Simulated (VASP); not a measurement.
# MgO (Fm-3m) in VASP: a series of runs, part 2 of 2

VASP 6.6.1. Earlier steps stand in the parts before.

### 3 Single point, PBE

Contents of INCAR:

```
PREC = Accurate
ENCUT = 600
EDIFF = 1E-6
ISMEAR = 0
SIGMA = 0.01
LREAL = False
LASPH = True
NELM = 120
ALGO = Normal
ISIF = 2
LWAVE = False
LCHARG = False
GGA = PE
NBANDS = 11
GGA_COMPAT = False
```

Contents of KPOINTS:

```
regular mesh
0
Gamma
  4 4 4
```

Contents of POSCAR:

```
MgO
1.0
    0.0000000000      2.1021674158      2.1021674158
    2.1021674158      0.0000000000      2.1021674158
    2.1021674158      2.1021674158      0.0000000000
Mg O
1 1
Direct
    0.0000000000      0.0000000000      0.0000000000
    0.5000000000      0.5000000000      0.5000000000
```

Potentials or basis: VASP PAW PBE potentials, release 64 (Mg, O).

Started as:

```console
$ cat potpaw_PBE.64/Mg/POTCAR potpaw_PBE.64/O/POTCAR > POTCAR
$ mpirun -np 1 vasp_std > vasp.out
```

OUTCAR:

```text
PREC = Accurate
   ENCUT = 600
   EDIFF = 1E-6
   ISMEAR = 0
   LREAL = False
   LASPH = True
   NELM = 120
   ISIF = 2
   GGA = PE

 ion  position               nearest neighbor table
   1  0.000  0.000  0.000-   2 2.10   2 2.10   2 2.10   2 2.10   2 2.10   2 2.10
   2  0.500  0.500  0.500-   1 2.10   1 2.10   1 2.10   1 2.10   1 2.10   1 2.10

  LATTYP: Found a face centered cubic cell.
 ALAT       =     4.2043348316

  Lattice vectors:

 A1 = (   0.0000000000,   2.1021674158,   2.1021674158)
 A2 = (   2.1021674158,   0.0000000000,   2.1021674158)
 A3 = (   2.1021674158,   2.1021674158,   0.0000000000)

Analysis of symmetry for initial positions (statically):
=====================================================================
 Subroutine PRICEL returns:
 Original cell was already a primitive cell.

 Routine SETGRP: Setting up the symmetry group for a
 face centered cubic supercell.

 Subroutine GETGRP returns: Found 48 space group operations
 (whereof 48 operations were pure point group operations)
 out of a pool of 48 trial point group operations.

The static configuration has the point symmetry O_h .

Analysis of symmetry for dynamics (positions and initial velocities):
=====================================================================
 Subroutine PRICEL returns:
 Original cell was already a primitive cell.

 Routine SETGRP: Setting up the symmetry group for a
 face centered cubic supercell.

 Subroutine GETGRP returns: Found 48 space group operations
 (whereof 48 operations were pure point group operations)
 out of a pool of 48 trial point group operations.

The dynamic configuration has the point symmetry O_h .

 Subroutine INISYM returns: Found 48 space group operations
 (whereof 48 operations are pure point group operations),
 and found     1 'primitive' translations

----------------------------------------------------------------------------------------

                                     Primitive cell

  volume of cell :      18.5794

[... 97 lines left out ...]
   LHFCALC =     F    Hartree Fock is set to
   AEXX    =    0.0000 exact exchange contribution
   IVDW    =     0    specifies the selected vdW correction
   LEPSILON=     F    determine dielectric tensor
   LRPA    =     F    only Hartree local field effects (RPA)
 non-spin polarized calculation
 Gauss-broadening in eV      SIGMA  =   0.01
  energy-cutoff  :      600.00
  volume of cell :       18.58
 maximum number of plane-waves:       636
   NGX = 11   NGY = 11   NGZ = 11

 number of electron       8.0000004 magnetization

 Free energy of the ion-electron system (eV)
  ---------------------------------------------------
  ext. energy  EPLUGINS =         0.00000000
  ---------------------------------------------------
  free energy    TOTEN  =       -11.89320407 eV

  energy without entropy =      -11.89320407  energy(sigma->0) =      -11.89320407

 E-fermi :   3.2896     XC(G=0): -11.1013

 val. band max:        3.2416271289   @ k =   0.0000   0.0000   0.0000
 cond. band min:       8.0153076595   @ k =   0.0000   0.0000   0.0000
 fundamental gap:      4.7736805306
 Fermi energy:         3.2896257308

 k-point     1 :       0.0000    0.0000    0.0000
  band No.  band energies     occupation
      1     -14.0512      2.00000
      2       3.2416      2.00000
      3       3.2416      2.00000
      4       3.2416      2.00000
      5       8.0153      0.00000
      6      19.0624      0.00000
      7      19.0624      0.00000
      8      19.0624      0.00000
      9      22.9946      0.00000
     10      24.7737      0.00000
     11      24.7737      0.00000
[... 85 lines left out ...]
 k-point     8 :      -0.2500    0.5000    0.2500
  band No.  band energies     occupation
      1     -12.4378      2.00000
      2       0.2654      2.00000
      3       0.2654      2.00000
      4       1.4597      2.00000
      5      14.9220      0.00000
      6      14.9220      0.00000
      7      15.4672      0.00000
      8      18.8160      0.00000
      9      25.2567      0.00000
     10      25.2567      0.00000
     11      29.6496      0.00000

------------------------ aborting loop because EDIFF is reached ----------------------------------------

  FORCE on cell =-STRESS in cart. coord.  units (eV):
  Direction    XX          YY          ZZ          XY          YZ          ZX
  --------------------------------------------------------------------------------------
  -------------------------------------------------------------------------------------
  Total        0.5406269      0.5406269      0.5406269      0.0000000      0.0000000     -0.0000000
  in kB       46.6204400     46.6204400     46.6204400      0.0000000      0.0000000     -0.0000000
  external PRESSURE =      46.6204400 kB  Pullay stress =       0.0000000 kB

 VOLUME and BASIS-vectors are now :
 -----------------------------------------------------------------------------
  energy-cutoff  :      600.00
  volume of cell :       18.58
      direct lattice vectors                 reciprocal lattice vectors
     0.000000000  2.102167416  2.102167416    -0.237849753  0.237849753  0.237849753
     2.102167416  0.000000000  2.102167416     0.237849753 -0.237849753  0.237849753
     2.102167416  2.102167416  0.000000000     0.237849753  0.237849753 -0.237849753

 POSITION                                       TOTAL-FORCE (eV/Angst)
 -----------------------------------------------------------------------------------
      0.00000      0.00000      0.00000         0.000000      0.000000      0.000000
      2.10217      2.10217      2.10217        -0.000000     -0.000000     -0.000000
 -----------------------------------------------------------------------------------
    total drift:                               -0.000000     -0.000000      0.000000

  FREE ENERGIE OF THE ION-ELECTRON SYSTEM (eV)
  ---------------------------------------------------
  free  energy   TOTEN  =       -11.8932040730 eV

  energy  without entropy=      -11.8932040730  energy(sigma->0) =      -11.89320407
```

stdout:

```text
POSCAR found type information on POSCAR MgO
 POSCAR found :  2 types and       2 ions
 scaLAPACK will be used
 LDA part: xc-table for (Slater+PW92), standard interpolation
 POSCAR, INCAR and KPOINTS ok, starting setup
 FFT: planning ... GRIDC
 FFT: planning ... GRID_SOFT
 FFT: planning ... GRID
 WAVECAR not read
 entering main loop
```

Wall time 5.4 s (1 thread of Intel Xeon 8481C, shared host); peak memory 0.14 GiB.

Results:

* Free energy: -11.8932 eV
* Pressure: 4.7 GPa
* Band gap on the k mesh: 4.77 eV

Caveat: the k points lie up to 0.65 Å⁻¹ apart.
